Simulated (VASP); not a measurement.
# BaZrO3 (Pm-3m) in VASP: notebook, part 2 of 2

VASP 6.6.1. The steps go on from the part before.

## Step 3: Single point, BLYP+D4

This run uses another cell than the first one, of 15.16 Å³/atom.

Input file INCAR:

```
PREC = Accurate ; ENCUT = 1340
EDIFF = 1E-6 ; ISMEAR = -1
SIGMA = 0.05 ; LREAL = False
LASPH = True ; NELM = 120
ALGO = Normal ; ISIF = 2
LWAVE = False ; LCHARG = False
GGA = B5 ; ALDAX = 1.0
AGGAX = 1.0 ; AGGAC = 1.0
ALDAC = 0.0 ; IVDW = 13
VDW_S6 = 1.0 ; VDW_S8 = 2.34076671
VDW_A1 = 0.44488865 ; VDW_A2 = 4.0933009
NBANDS = 28 ; GGA_COMPAT = False
```

Input file KPOINTS:

```
Automatic mesh
0
Gamma
  6 6 6
```

Input file POSCAR:

```
BaZrO3
1.0
    4.2321792939      0.0000000000      0.0000000000
    0.0000000000      4.2321792939      0.0000000000
    0.0000000000      0.0000000000      4.2321792939
Ba Zr O
1 1 3
Direct
    0.0000000000      0.0000000000      0.0000000000
    0.5000000000      0.5000000000      0.5000000000
    0.5000000000      0.5000000000      0.0000000000
    0.5000000000      0.0000000000      0.5000000000
    0.0000000000      0.5000000000      0.5000000000
```

Potentials or basis: VASP PAW PBE potentials, release 64 (Ba_sv, Zr_sv, O_h).

Run with:

```
> cat potpaw_PBE.64/Ba_sv/POTCAR potpaw_PBE.64/Zr_sv/POTCAR potpaw_PBE.64/O_h/POTCAR > POTCAR
> mpirun -np 1 vasp_std > vasp.out
```

OUTCAR:

```text
PREC = Accurate
   ENCUT = 1340
   EDIFF = 1E-6
   ISMEAR = -1
   LREAL = False
   LASPH = True
   NELM = 120
   ISIF = 2
   GGA = B5
   IVDW = 13

 ion  position               nearest neighbor table
   1  0.000  0.000  0.000-   3 2.99   4 2.99   5 2.99   4 2.99   5 2.99   3 2.99   5 2.99   5 2.99
                             3 2.99   4 2.99   4 2.99   3 2.99   2 3.67   2 3.67   2 3.67   2 3.67
   2  0.500  0.500  0.500-   3 2.12   4 2.12   5 2.12   3 2.12   4 2.12   5 2.12   1 3.67   1 3.67
                             1 3.67   1 3.67   1 3.67   1 3.67   1 3.67   1 3.67
   3  0.500  0.500  0.000-   2 2.12   2 2.12   1 2.99   1 2.99   1 2.99   1 2.99
   4  0.500  0.000  0.500-   2 2.12   2 2.12   1 2.99   1 2.99   1 2.99   1 2.99
   5  0.000  0.500  0.500-   2 2.12   2 2.12   1 2.99   1 2.99   1 2.99   1 2.99

  LATTYP: Found a simple cubic cell.
 ALAT       =     4.2321792939

  Lattice vectors:

 A1 = (   4.2321792939,   0.0000000000,   0.0000000000)
 A2 = (   0.0000000000,   4.2321792939,   0.0000000000)
 A3 = (   0.0000000000,   0.0000000000,   4.2321792939)

Analysis of symmetry for initial positions (statically):
=====================================================================
 Subroutine PRICEL returns:
 Original cell was already a primitive cell.

 Routine SETGRP: Setting up the symmetry group for a
 simple cubic supercell.

 Subroutine GETGRP returns: Found 48 space group operations
 (whereof 48 operations were pure point group operations)
 out of a pool of 48 trial point group operations.

The static configuration has the point symmetry O_h .

Analysis of symmetry for dynamics (positions and initial velocities):
=====================================================================
 Subroutine PRICEL returns:
 Original cell was already a primitive cell.

 Routine SETGRP: Setting up the symmetry group for a
 simple cubic supercell.

[... 123 lines left out ...]
   IMIX   =      4    mixing-type and parameters
     AMIX     =   0.40;   BMIX     =  1.00
     AMIX_MAG =   1.60;   BMIX_MAG =  1.00
  volume/ion in A,a.u.               =      15.16       102.31
  Fermi-wavevector in a.u.,A,eV,Ry     =   1.322911  2.499940 23.811483  1.750095
  Thomas-Fermi vector in A             =   2.452558
   LORBIT       =      0    0 simple, 1 ext, 2 COOP (PROOUT), +10 PAW based schemes
   GGA     = B5    functional components
   LHFCALC =     F    Hartree Fock is set to
   AEXX    =    0.0000 exact exchange contribution
   IVDW    =    13    specifies the selected vdW correction
   LEPSILON=     F    determine dielectric tensor
   LRPA    =     F    only Hartree local field effects (RPA)
 non-spin polarized calculation
  energy-cutoff  :     1340.00
  volume of cell :       75.80
 maximum number of plane-waves:      8490
 NGX is ok and might be reduce to    54
   NGX = 25   NGY = 25   NGZ = 25

 number of electron      39.9999996 magnetization

 Free energy of the ion-electron system (eV)
  ---------------------------------------------------
  ext. energy  EPLUGINS =         0.00000000
  ---------------------------------------------------
  free energy    TOTEN  =       -39.93159913 eV

  energy without entropy =      -39.93159913  energy(sigma->0) =      -39.93159913

 E-fermi :   5.3938     XC(G=0): -10.1245

 val. band max:        4.2434737675   @ k =   0.5000   0.5000   0.5000
 cond. band min:       7.4534568067   @ k =   0.0000   0.0000   0.0000
 fundamental gap:      3.2099830392
 Fermi energy:         5.3937723920

 k-point     1 :       0.0000    0.0000    0.0000
  band No.  band energies     occupation
      1     -42.8906      2.00000
      2     -21.1486      2.00000
      3     -21.0764      2.00000
      4     -21.0764      2.00000
      5     -21.0764      2.00000
      6     -11.9611      2.00000
[... 609 lines left out ...]
     27      13.1836      0.00000
     28      13.1836      0.00000

------------------------ aborting loop because EDIFF is reached ----------------------------------------

  DFT-D4 for vdW energy calculation

  Edisp (eV):   -1.79031

  FORCE on cell =-STRESS in cart. coord.  units (eV):
  Direction    XX          YY          ZZ          XY          YZ          ZX
  --------------------------------------------------------------------------------------
  -------------------------------------------------------------------------------------
  Total       0.50898     0.50898     0.50898     0.00000     0.00000    -0.00000
  in kB      10.75767    10.75767    10.75767     0.00000     0.00000    -0.00000
  external pressure =       10.76 kB  Pullay stress =        0.00 kB

 VOLUME and BASIS-vectors are now :
 -----------------------------------------------------------------------------
  energy-cutoff  :     1340.00
  volume of cell :       75.80
      direct lattice vectors                 reciprocal lattice vectors
     4.232179294  0.000000000  0.000000000     0.236284886  0.000000000  0.000000000
     0.000000000  4.232179294  0.000000000     0.000000000  0.236284886  0.000000000
     0.000000000  0.000000000  4.232179294     0.000000000  0.000000000  0.236284886

 POSITION                                       TOTAL-FORCE (eV/Angst)
 -----------------------------------------------------------------------------------
      0.00000      0.00000      0.00000         0.000000      0.000000      0.000000
      2.11609      2.11609      2.11609         0.000000      0.000000      0.000000
      2.11609      2.11609      0.00000         0.000000      0.000000      0.000000
      2.11609      0.00000      2.11609         0.000000      0.000000      0.000000
      0.00000      2.11609      2.11609         0.000000      0.000000      0.000000
 -----------------------------------------------------------------------------------
    total drift:                                0.000000      0.000000      0.000000

  FREE ENERGIE OF THE ION-ELECTRON SYSTEM (eV)
  ---------------------------------------------------
  free  energy   TOTEN  =       -41.7219096402 eV

  energy  without entropy=      -41.7219096402  energy(sigma->0) =      -41.72190964
```

OSZICAR:

```text
N       E                     dE             d eps       ncg     rms          rms(c)
DAV:   1     0.530860343064E+03    0.53086E+03   -0.36204E+04  1120   0.291E+03
DAV:   2     0.174925260423E+02   -0.51337E+03   -0.49305E+03  1368   0.494E+02
DAV:   3    -0.463998181035E+02   -0.63892E+02   -0.63245E+02  1572   0.151E+02
DAV:   4    -0.487712174081E+02   -0.23714E+01   -0.23664E+01  1680   0.262E+01
DAV:   5    -0.488262640946E+02   -0.55047E-01   -0.55025E-01  1548   0.338E+00    0.280E+01
DAV:   6    -0.399937797476E+02    0.88325E+01   -0.45657E+01  1428   0.412E+01    0.119E+01
DAV:   7    -0.399626933818E+02    0.31086E-01   -0.38294E+00  1552   0.109E+01    0.748E+00
DAV:   8    -0.399364582130E+02    0.26235E-01   -0.48859E-01  1424   0.559E+00    0.912E-01
DAV:   9    -0.399304138577E+02    0.60444E-02   -0.80734E-02  1648   0.153E+00    0.574E-01
DAV:  10    -0.399320524013E+02   -0.16385E-02   -0.15929E-02  1572   0.106E+00    0.355E-01
DAV:  11    -0.399315700126E+02    0.48239E-03   -0.28650E-03  1440   0.432E-01    0.371E-02
DAV:  12    -0.399315989822E+02   -0.28970E-04   -0.15069E-04  1436   0.913E-02    0.306E-02
DAV:  13    -0.399315987460E+02    0.23621E-06   -0.21684E-05  1736   0.348E-02    0.378E-03
DAV:  14    -0.399315991270E+02   -0.38100E-06   -0.15737E-06  1000   0.944E-03
   1 F= -.41721910E+02 E0= -.41721910E+02  d E =-.128607E-10
```

stdout:

```text
POSCAR found type information on POSCAR BaZrO
 POSCAR found :  3 types and       5 ions
 scaLAPACK will be used
 -----------------------------------------------------------------------------
|                                                                             |
|                                                                             |
|     You enforced a specific xc type in the INCAR file but a different       |
|     I HOPE YOU KNOW WHAT YOU ARE DOING!                                     |
|                                                                             |
 -----------------------------------------------------------------------------

 LDA part: xc-table for (Slater(with rela. corr.)+VWN5), standard interpolation
 POSCAR, INCAR and KPOINTS ok, starting setup
 FFT: planning ... GRIDC
 FFT: planning ... GRID_SOFT
 FFT: planning ... GRID
 WAVECAR not read
 entering main loop
```

Run time: 4.5 min. Hardware: 1 thread of Intel Xeon Platinum 8259CL at 2.50GHz (Skylake/Cascade Lake), shared host; peak memory 0.49 GiB.

Results:

* Free energy: -41.7219 eV
* Pressure: 1.1 GPa
* Band gap on the k mesh: 3.21 eV (least direct gap 3.46 eV)
* Dispersion energy per atom: -0.358 eV

Levels at points of the mesh, in eV from the valence-band top:
```tsv
k point	band 16	band 17	band 18	band 19	band 20	band 21	band 22	band 23	band 24	band 25
(0.00, 0.00, 0.00)	-0.93	-0.93	-0.25	-0.25	-0.25	3.21	3.21	3.21	4.77	4.77
(0.50, 0.00, 0.00)	-1.65	-1.65	-1.56	-0.48	-0.48	3.61	5.53	5.53	6.43	6.66
(0.50, 0.50, 0.00)	-2.26	-0.90	-0.90	-0.83	-0.07	5.51	5.51	6.31	6.44	7.54
(0.50, 0.50, 0.50)	-2.47	-2.47	0.00	0.00	0.00	6.01	6.01	6.01	6.74	6.74
```

Caveat: the PAW data sets were made with another functional, which shifts forces and pressure a little; spin-orbit coupling is left out, which moves the levels of the heavy elements. A k mesh can miss the band edges.
